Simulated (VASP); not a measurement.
Set up this calculation in VASP 6.6.1, as the native input.

```yaml
Task: single point
Functional: PBE
Potentials_or_basis: VASP PAW PBE potentials, release 64 (La, B)
Cutoff: 500 eV
k_mesh: 4 × 4 × 5
Occupations: gaussian, width 0.2 eV
Spin: no spin polarisation
Dipole_correction: no
Further_INCAR_settings: ALGO = Normal; EDIFF = 1e-06; NBANDS = 24
```

The structure of LaB6 lies in POSCAR:

```
LaB6
1.0
    6.9860420957      0.0000000000      0.0000000000
   -3.4930210478      6.0500899268      0.0000000000
    0.0000000000      0.0000000000      2.9524523701
La B
1 6
Direct
    0.3333333300      0.6666666700      0.0000000000
    0.8973905942      0.5666841358      0.0000000000
    0.4333158642      0.3307064684      0.0000000000
    0.6692935316      0.1026094058      0.0000000000
    0.4333158642      0.1026094058      0.0000000000
    0.6692935316      0.5666841358      0.0000000000
    0.8973905942      0.3307064684      0.0000000000
```

The cell was generated, and may not be a known phase.

The input as run:

INCAR

```
SYSTEM = LaB6
PREC = Accurate
ENCUT = 500
EDIFF = 1E-6
ISMEAR = 0
SIGMA = 0.2
LREAL = .False.
LASPH = .True.
NELM = 200
ALGO = Normal
ISIF = 2
LWAVE = .False.
LCHARG = .False.
GGA = PE
NBANDS = 24
GGA_COMPAT = .False.
LMAXMIX = 6
```

KPOINTS

```
Automatic mesh
0
Gamma
  4 4 5
  0 0 0
```

Potentials or basis: VASP PAW PBE potentials, release 64 (La, B).

Run with:

```bash
$ cat potpaw_PBE.64/La/POTCAR potpaw_PBE.64/B/POTCAR > POTCAR
$ mpirun -np 1 vasp_std > vasp.out
```

It gave:

The pressure is 0.0 GPa, the largest force is 0.070 eV/Å and the band gap on the k mesh is zero (an odd number of electrons rules out a gap without spin polarisation).

Caveat: the k points lie up to 0.43 Å⁻¹ apart, too coarse for converged energies and pressures of a metal; spin-orbit coupling is left out, which moves the levels of the heavy elements; an odd number of electrons without spin polarisation forces a metal; a magnetic or distorted state may lie lower.

It took 54 s on 1 thread of Intel Xeon 8481C (shared host), peak memory 0.26 GiB.
